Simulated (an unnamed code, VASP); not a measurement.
AlRu: VASP beside the unnamed code

```xyz
2
Lattice="2.9826 0.0000 0.0000 0.0000 2.9826 0.0000 0.0000 0.0000 2.9826" Properties=species:S:1:pos:R:3 pbc="T T T"
Al    0.0000    0.0000    0.0000
Ru    1.4913    1.4913    1.5788
```

Change from the starting cell: all Ru atoms moved +0.087 Å, as atom 2 along Cartesian [0 0 1].

Alike in both runs: task single point; functional r2SCAN; k mesh 20 × 20 × 20; occupations gaussian, width 0.15 eV; no spin polarisation.

```csv
,VASP,unnamed code
version,VASP 6.6.1,unnamed code
potentials or method,"VASP PAW PBE potentials, release 64 (Al, Ru_pv)","scalar-relativistic, plane waves, PAW"
plane-wave cutoff (eV),520,500
valence electrons in the cell,17,19
```

|  | VASP | unnamed code | unnamed code less VASP |
| --- | --- | --- | --- |
| gap on the k mesh at the Fermi level (eV) | none | none | - |
| pressure (GPa) | 0.7 | 0.6 | -0.14 |
| traceless stress, the component that is largest in VASP (GPa) | -0.43 | -0.42 | +0.010 |
| rms of the force components (eV/Å) | 0.417 | 0.412 | -0.0048 |

VASP's potentials were made for PBE, not for r2SCAN. Atom by atom the forces differ by 0.005 eV/Å (rms over components). A gap of «none» marks a metal or a gap that the smearing closes. The functional is the same, so the differences come from potentials, cutoffs and numerics. VASP's potentials hold 17 valence electrons a cell and the unnamed code's 19, so a difference there can come from the potentials and not from the codes.

Time and hardware:

|  | VASP | unnamed code |
| --- | --- | --- |
| wall time | not given | 36 s |
| run on | 1 core | 1 thread |
| processor | virtual AMD Turin | Intel Xeon at 2.7 GHz |
| launch command | `mpirun -np 1 vasp_std > vasp.out` | `dft run input.yaml --threads 1 --pin off --max-ram 2560MiB --backend cpu --events-out ev --progress --plain --runs-dir out` |

Each time is that of a single run on a shared host, so it is rough. A time includes anything else that the run computed. The unnamed code was a development build.
